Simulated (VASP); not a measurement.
# ZrTa2N4 (P-4m2) in VASP: single point with PBE

Aim: the single point of ZrTa2N4 with PBE.

Program: VASP 6.6.1. These are calculated values, not measurements. Logs are shortened: lines on timing, memory, paths and dates and some standing lists are left out, and cuts for length are marked.

**1. The cell of the first run**

Symmetry: P-4m2, No. 115, tetragonal system. Conventional cell: a = 3.390 Å, b = 3.390 Å, c = 7.587 Å, α = 90.00°, β = 90.00°, γ = 90.00°. Within 2.9 Å of Zr (site symmetry -4m2) lie 4 N at 2.18 Å. Within 2.8 Å of Ta (site symmetry 2mm) lie 8 N at 2.03 to 2.73 Å. N (site symmetry 2mm) has 2 Zr at 2.18 Å and 4 Ta at 2.73 Å and 4 N at 2.95 Å within 3.0 Å. N (site symmetry -4m2) has 4 Ta at 2.03 Å and 4 N at 2.40 Å within 2.7 Å. N (site symmetry -4m2) has 4 Ta at 2.03 Å and 4 N at 2.40 Å within 2.7 Å.

The cell was generated, and may not be a known phase.

**2. Single point, PBE**

INCAR reads:

```
  PREC = Accurate
  ENCUT = 600
  EDIFF = 1E-6
  ISMEAR = 0
  SIGMA = 0.15
  LREAL = False
  LASPH = True
  NELM = 120
  ALGO = Normal
  ISIF = 2
  LWAVE = False
  LCHARG = False
  GGA = PE
  NBANDS = 36
  GGA_COMPAT = False
```

KPOINTS reads:

```
regular mesh
0
Gamma
  4 4 2
```

POSCAR reads:

```
ZrTa2N4
1.0
    3.3904438311      0.0000000000      0.0000000000
    0.0000000000      3.3904438311      0.0000000000
    0.0000000000      0.0000000000      7.5874722995
Zr Ta N
1 2 4
Direct
    0.5000000000      0.5000000000      0.0000000000
    0.5000000000      0.0000000000      0.3521023741
    0.0000000000      0.5000000000      0.6478976259
    0.5000000000      0.0000000000      0.8187397427
    0.0000000000      0.5000000000      0.1812602573
    0.5000000000      0.5000000000      0.5000000000
    0.0000000000      0.0000000000      0.5000000000
```

Potentials or basis: VASP PAW PBE potentials, release 64 (Zr_sv, Ta_pv, N).

Launch:

```console
> cat potpaw_PBE.64/Zr_sv/POTCAR potpaw_PBE.64/Ta_pv/POTCAR potpaw_PBE.64/N/POTCAR > POTCAR
> mpirun -np 1 vasp_std > vasp.out
```

OUTCAR:

```text
PREC = Accurate
   ENCUT = 600
   EDIFF = 1E-6
   ISMEAR = 0
   LREAL = False
   LASPH = True
   NELM = 120
   ISIF = 2
   GGA = PE

 ion  position               nearest neighbor table
   1  0.500  0.500  0.000-   4 2.18   4 2.18   5 2.18   5 2.18   2 3.16   2 3.16   3 3.16   3 3.16

   2  0.500  0.000  0.352-   6 2.03   7 2.03   6 2.03   7 2.03   1 3.16   1 3.16   3 3.28   3 3.28
                             3 3.28   3 3.28
   3  0.000  0.500  0.648-   6 2.03   7 2.03   7 2.03   6 2.03   1 3.16   1 3.16   2 3.28   2 3.28
                             2 3.28   2 3.28
   4  0.500  0.000  0.819-   1 2.18   1 2.18
   5  0.000  0.500  0.181-   1 2.18   1 2.18
   6  0.500  0.500  0.500-   2 2.03   3 2.03   2 2.03   3 2.03
   7  0.000  0.000  0.500-   2 2.03   3 2.03   3 2.03   2 2.03

  LATTYP: Found a simple tetragonal cell.
 ALAT       =     3.3904438311
 C/A-ratio  =     2.2378994248

  Lattice vectors:

 A1 = (   3.3904438311,   0.0000000000,   0.0000000000)
 A2 = (   0.0000000000,   3.3904438311,   0.0000000000)
 A3 = (   0.0000000000,   0.0000000000,   7.5874722995)

Analysis of symmetry for initial positions (statically):
=====================================================================
 Subroutine PRICEL returns:
 Original cell was already a primitive cell.

 Routine SETGRP: Setting up the symmetry group for a
 simple tetragonal supercell.

 Subroutine GETGRP returns: Found  8 space group operations
 (whereof  8 operations were pure point group operations)
 out of a pool of 16 trial point group operations.

The static configuration has the point symmetry D_2d.

Analysis of symmetry for dynamics (positions and initial velocities):
=====================================================================
 Subroutine PRICEL returns:
 Original cell was already a primitive cell.

 Routine SETGRP: Setting up the symmetry group for a
 simple tetragonal supercell.

 Subroutine GETGRP returns: Found  8 space group operations
 (whereof  8 operations were pure point group operations)
 out of a pool of 16 trial point group operations.

The dynamic configuration has the point symmetry D_2d.

 Subroutine INISYM returns: Found  8 space group operations
 (whereof  8 operations are pure point group operations),
 and found     1 'primitive' translations

----------------------------------------------------------------------------------------

                                     Primitive cell

  volume of cell :      87.2188

  direct lattice vectors                    reciprocal lattice vectors
     3.390443831  0.000000000  0.000000000     0.294946635  0.000000000  0.000000000
     0.000000000  3.390443831  0.000000000     0.000000000  0.294946635  0.000000000
     0.000000000  0.000000000  7.587472299     0.000000000  0.000000000  0.131796198

  length of vectors
     3.390443831  3.390443831  7.587472299     0.294946635  0.294946635  0.131796198

  position of ions in fractional coordinates (direct lattice)
     0.500000000  0.500000000  0.000000000
     0.500000000  0.000000000  0.352102374
     0.000000000  0.500000000  0.647897626
     0.500000000  0.000000000  0.818739743
     0.000000000  0.500000000  0.181260257
     0.500000000  0.500000000  0.500000000
     0.000000000  0.000000000  0.500000000

  ion indices of the primitive-cell ions
   primitive index   ion index
                 1           1
                 2           2
                 3           3
                 4           4
                 5           5
                 6           6
                 7           7

----------------------------------------------------------------------------------------

 KPOINTS: regular mesh

Automatic generation of k-mesh.
 Grid dimensions read from file:
 generate k-points for:    4    4    2

 Generating k-lattice:

  Cartesian coordinates                     Fractional coordinates (reciprocal lattice)
     0.073736659  0.000000000  0.000000000     0.250000000  0.000000000  0.000000000
     0.000000000  0.073736659  0.000000000     0.000000000  0.250000000  0.000000000
     0.000000000  0.000000000  0.065898099     0.000000000  0.000000000  0.500000000

  Length of vectors
     0.073736659  0.073736659  0.065898099

  Shift w.r.t. Gamma in fractional coordinates (k-lattice)
     0.000000000  0.000000000  0.000000000

 Subroutine IBZKPT returns following result:
 ===========================================

 Found     12 irreducible k-points:

 Following reciprocal coordinates:
            Coordinates               Weight
  0.000000  0.000000  0.000000      1.000000
  0.250000  0.000000  0.000000      4.000000
  0.500000  0.000000  0.000000      2.000000
  0.250000  0.250000  0.000000      4.000000
  0.500000  0.250000  0.000000      4.000000
  0.500000  0.500000  0.000000      1.000000
  0.000000  0.000000  0.500000      1.000000
  0.250000  0.000000  0.500000      4.000000
  0.500000  0.000000  0.500000      2.000000
  0.250000  0.250000  0.500000      4.000000
  0.500000  0.250000  0.500000      4.000000
  0.500000  0.500000  0.500000      1.000000
   k-points           NKPTS =     12   k-points in BZ     NKDIM =     12   number of bands    NBANDS=     36
   number of dos      NEDOS =    301   number of ions     NIONS =      7
   total plane-waves  NPLWV =  50176
   dimension x,y,z NGX =    28 NGY =   28 NGZ =   64
   dimension x,y,z NGXF=    56 NGYF=   56 NGZF=  128
   ions per type =               1   2   4
   NGX,Y,Z   is equivalent  to a cutoff of  13.73, 13.73, 14.02 a.u.
   NGXF,Y,Z  is equivalent  to a cutoff of  27.46, 27.46, 28.05 a.u.
 SYSTEM =  unknown system
   PREC   = accura    normal or accurate (medium, high low for compatibility)
   ISTART =      0    job   : 0-new  1-cont  2-samecut
   ICHARG =      2    charge: 1-file 2-atom 10-const
   ISPIN  =      1    spin polarized calculation?
   LNONCOLLINEAR =      F non collinear calculations
   LSORBIT =      F    spin-orbit coupling
   LASPH  =      T    aspherical Exc in radial PAW
   ENCUT  =  600.0 eV  44.10 Ry    6.64 a.u.   6.77  6.77 15.15*2*pi/ulx,y,z
   NELM   =    120;   NELMIN=  2; NELMDL= -5     # of ELM steps
   EDIFF  = 0.1E-05   stopping-criterion for ELM
   LREAL  =      F    real-space projection
   EDIFFG = 0.1E-04   stopping-criterion for IOM
   NSW    =      0    number of steps for IOM
   IBRION =     -1    ionic relax: 0-MD 1-quasi-New 2-CG
   NFREE  =      0    steps in history (QN), initial steepest desc. (CG)
   ISIF   =      2    stress and relaxation
   ISYM   =      2    0-nonsym 1-usesym 2-fastsym
   POTIM  = 0.5000    time-step for ionic-motion
   TEBEG  =    0.0;   TEEND  =   0.0 temperature during run
   PSTRESS=    0.0 pullay stress
   NELECT =      54.0000    total number of electrons
   NUPDOWN=      -1.0000    fix difference up-down
   EMIN   =  10.00;   EMAX   =-10.00  energy-range for DOS
   EFERMI =   0.00;   METHOD = LEGACY
   ISMEAR =     0;   SIGMA  =   0.15  broadening in eV -4-tet -1-fermi 0-gaus
   EFERMI_NEDOS =   21; number of points for ismear=-14 and -15
   IALGO  =     38    algorithm
   IMIX   =      4    mixing-type and parameters
     AMIX     =   0.40;   BMIX     =  1.00
     AMIX_MAG =   1.60;   BMIX_MAG =  1.00
  volume/ion in A,a.u.               =      12.46        84.08
  Fermi-wavevector in a.u.,A,eV,Ry     =   1.395306  2.636745 26.488880  1.946878
  Thomas-Fermi vector in A             =   2.518770
   LORBIT       =      0    0 simple, 1 ext, 2 COOP (PROOUT), +10 PAW based schemes
   GGA     = PE    functional components
   LHFCALC =     F    Hartree Fock is set to
   AEXX    =    0.0000 exact exchange contribution
   IVDW    =     0    specifies the selected vdW correction
   LEPSILON=     F    determine dielectric tensor
   LRPA    =     F    only Hartree local field effects (RPA)
 non-spin polarized calculation
 Gauss-broadening in eV      SIGMA  =   0.15
  energy-cutoff  :      600.00
  volume of cell :       87.22
 maximum number of plane-waves:      2952
 NGX is ok and might be reduce to    28

 number of electron      53.9999992 magnetization

 Free energy of the ion-electron system (eV)
  ---------------------------------------------------
  ext. energy  EPLUGINS =         0.00000000
  ---------------------------------------------------
  free energy    TOTEN  =       -69.45146066 eV

  energy without entropy =      -69.40719866  energy(sigma->0) =      -69.42932966

 E-fermi :   7.2159     XC(G=0): -11.9378

 val. band max:        7.2145164796   @ k =   0.5000   0.2500   0.5000
 cond. band min:       7.2468381131   @ k =   0.5000   0.2500   0.0000
 fundamental gap:      0.0323216334
 Fermi energy:         7.2159096747

 k-point     1 :       0.0000    0.0000    0.0000
  band No.  band energies     occupation
      1     -41.5893      2.00000
      2     -28.5174      2.00000
      3     -28.4946      2.00000
      4     -28.4946      2.00000
      5     -28.3620      2.00000
      6     -28.3620      2.00000
[... 28 lines left out ...]
     35      11.6255      0.00000
     36      11.8809      0.00000

 k-point     2 :       0.2500    0.0000    0.0000
  band No.  band energies     occupation
      1     -41.5757      2.00000
      2     -28.6161      2.00000
      3     -28.5756      2.00000
      4     -28.4712      2.00000
      5     -28.3706      2.00000
      6     -28.3596      2.00000
[... 28 lines left out ...]
     35      11.1319      0.00000
     36      11.7448      0.00000

 k-point     3 :       0.5000    0.0000    0.0000
  band No.  band energies     occupation
      1     -41.5619      2.00000
      2     -28.7211      2.00000
      3     -28.6726      2.00000
      4     -28.4392      2.00000
      5     -28.3878      2.00000
      6     -28.2835      2.00000
[... 28 lines left out ...]
     35      10.6595      0.00000
     36      11.0314      0.00000
[... 274 lines left out ...]
 k-point    11 :       0.5000    0.2500    0.5000
  band No.  band energies     occupation
      1     -41.5485      2.00000
      2     -28.7276      2.00000
      3     -28.6766      2.00000
      4     -28.5076      2.00000
      5     -28.4556      2.00000
      6     -28.2926      2.00000
[... 28 lines left out ...]
     35      11.1169      0.00000
     36      11.3585      0.00000

 k-point    12 :       0.5000    0.5000    0.5000
  band No.  band energies     occupation
      1     -41.5350      2.00000
      2     -28.7701      2.00000
      3     -28.7151      2.00000
      4     -28.5364      2.00000
      5     -28.4822      2.00000
      6     -28.3028      2.00000
[... 28 lines left out ...]
     35      10.4978      0.00000
     36      11.0567      0.00000

------------------------ aborting loop because EDIFF is reached ----------------------------------------

  FORCE on cell =-STRESS in cart. coord.  units (eV):
  Direction    XX          YY          ZZ          XY          YZ          ZX
  --------------------------------------------------------------------------------------
  -------------------------------------------------------------------------------------
  Total        0.4400335      0.4400335      0.2329586      0.0000000      0.0000000      0.0000000
  in kB        8.0832516      8.0832516      4.2793622      0.0000000      0.0000000      0.0000000
  external PRESSURE =       6.8152885 kB  Pullay stress =       0.0000000 kB

 VOLUME and BASIS-vectors are now :
 -----------------------------------------------------------------------------
  energy-cutoff  :      600.00
  volume of cell :       87.22
      direct lattice vectors                 reciprocal lattice vectors
     3.390443831  0.000000000  0.000000000     0.294946635  0.000000000  0.000000000
     0.000000000  3.390443831  0.000000000     0.000000000  0.294946635  0.000000000
     0.000000000  0.000000000  7.587472299     0.000000000  0.000000000  0.131796198

 POSITION                                       TOTAL-FORCE (eV/Angst)
 -----------------------------------------------------------------------------------
      1.69522      1.69522      0.00000         0.000000      0.000000      0.000000
      1.69522      0.00000      2.67157         0.000000     -0.000000     -0.103577
      0.00000      1.69522      4.91591         0.000000     -0.000000      0.103577
      1.69522      0.00000      6.21217         0.000000     -0.000000      0.044185
      0.00000      1.69522      1.37531         0.000000     -0.000000     -0.044185
      1.69522      1.69522      3.79374         0.000000      0.000000      0.000000
      0.00000      0.00000      3.79374         0.000000     -0.000000      0.000000
 -----------------------------------------------------------------------------------
    total drift:                                0.000000      0.000000     -0.000000

  FREE ENERGIE OF THE ION-ELECTRON SYSTEM (eV)
  ---------------------------------------------------
  free  energy   TOTEN  =       -69.4514606631 eV

  energy  without entropy=      -69.4071986612  energy(sigma->0) =      -69.42932966
```

Run time: 53 s. Hardware: 1 thread of Intel Xeon (Emerald Rapids), shared host; peak memory 0.24 GiB.

Results:

```
Free energy            : -69.4515 eV
Pressure               : 0.7 GPa
Largest force          : 0.104 eV/Å
Band gap on the k mesh : zero (bands 27 and 28 overlap by 1.31 eV)
```

Forces in eV/Å, atoms in the order of the input:
```
Zr   0.000  0.000  0.000
Ta   0.000  0.000 -0.104
Ta   0.000  0.000  0.104
N    0.000  0.000  0.044
N    0.000  0.000 -0.044
N    0.000  0.000  0.000
N    0.000  0.000  0.000
```

Stress tensor (GPa, compression positive):
```
0.81 0.00 0.00
0.00 0.81 0.00
0.00 0.00 0.43
```

Caveat: the k points lie up to 0.46 Å⁻¹ apart, too coarse for converged energies and pressures of a metal; spin-orbit coupling is left out, which moves the levels of the heavy elements.

The gap in the log of VASP goes by the Fermi energy; the results here count the filled bands.